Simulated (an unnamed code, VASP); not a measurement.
**One calculation of Yb, two programs**

```
CELL_PARAMETERS angstrom
3.82746 0.00000 0.00000
-1.91373 3.31468 0.00000
0.00000 0.00000 6.29959
ATOMIC_POSITIONS crystal
Yb 0.66667 0.33333 0.75000
Yb 0.33333 0.66667 0.25000
```

Change from the starting cell: volume scaled by 0.96.

Alike in both runs: task single point; functional LDA; k mesh 8 × 8 × 4; occupations fermi-dirac, width 0.05 eV; collinear spin.

```csv
,VASP,unnamed code
version,VASP 6.6.1,unnamed code
potentials or method,"VASP PAW PBE potentials, release 64 (Yb), cutoff 520 eV","all-electron LAPW, scalar-relativistic"
```

VASP gave:

| Quantity | Value |
| --- | --- |
| gap on the k mesh at the Fermi level (eV) | none |
| pressure (GPa) | -8.6 |
| traceless stress, the component that is largest in VASP (GPa) | -0.14 |
| net moment per atom (μB) | 0.00 |

**Question.** What did the unnamed code give for the same quantities?

**Answer.** gap on the k mesh at the Fermi level (eV): none; pressure (GPa): -4.2; traceless stress, the component that is largest in VASP (GPa): -0.13; net moment per atom (μB): 0.00.

VASP's potentials were made for PBE, not for LDA. LDA's correlation is that of Perdew and Zunger in VASP and of Perdew and Wang (1992) in the unnamed code. A gap of «none» marks a metal or a gap that the smearing closes. One of these differences is far larger than is usual between the two programs; its cause wasn't traced. The unnamed code ran all-electron here, and VASP with PAW potentials.

Spin-orbit coupling is off throughout. Noted on the unnamed code's run: the open f shell may have settled in a state that isn't the lowest.

Cost of the runs:

|  | VASP | unnamed code |
| --- | --- | --- |
| wall time | not given | 34 s |
| run on | 1 core | 2 threads |
| processor | Intel Xeon Platinum 8488C (Sapphire Rapids) | Arm Neoverse V2 |
| launch command | `mpirun -np 1 vasp_std > vasp.out` | `dft run input.yaml --threads 2 --pin off --max-ram 6144MiB --backend cpu --events-out ev --progress --plain --runs-dir out` |

Each time is that of a single run on a shared host, so it is rough. A time includes anything else that the run computed. The unnamed code was a development build.
